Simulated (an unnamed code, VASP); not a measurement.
**ZrS in VASP and in the unnamed code**

```xyz
2
Lattice="0.0000 2.5856 2.6250 2.6644 0.0000 2.6250 2.6644 2.5856 0.0000" Properties=species:S:1:pos:R:3 pbc="T T T"
Zr    0.0000    0.0000    0.0000
S     2.6644    2.5856    2.6250
```

Change from the starting cell: strain +0.0150 x Voigt [1, -1, 0, 0, 0, 0], atoms carried along.

Alike in both runs: task single point; functional PBEsol; k mesh 16 × 16 × 16; occupations gaussian, width 0.15 eV; no spin polarisation.

|  | VASP | unnamed code |
| --- | --- | --- |
| version | VASP 6.6.1 | unnamed code |
| potentials or method | VASP PAW PBE potentials, release 64 (Zr_sv, S) | scalar-relativistic, plane waves, PAW |
| plane-wave cutoff (eV) | 520 | 420 |
| valence electrons in the cell | 18 | 18 |

VASP gave:

| Item | Value |
| --- | --- |
| gap on the k mesh at the Fermi level (eV) | none |
| pressure (GPa) | -6.0 |
| traceless stress, the component that is largest in VASP (GPa) | 3.79 |

Problem. What did the unnamed code give for the same quantities?

Solution. gap on the k mesh at the Fermi level (eV): none; pressure (GPa): -6.2; traceless stress, the component that is largest in VASP (GPa): 3.76.

VASP's potentials were made for PBE, not for PBEsol. A gap of «none» marks a metal or a gap that the smearing closes. With one functional, cell and mesh, what is left measures potentials, basis and numerics.

Run times:

- unnamed code: 25 s of wall time on 1 thread of an Arm Neoverse V1, started by `dft run input.yaml --threads 1 --pin off --max-ram 2560MiB --backend cpu --events-out ev --progress --plain --runs-dir out`.

Each run was timed once on a host shared with other jobs, which can slow it. A run may also have computed things that aren't shown. The unnamed code was a development build. These times show the scale of the cost.
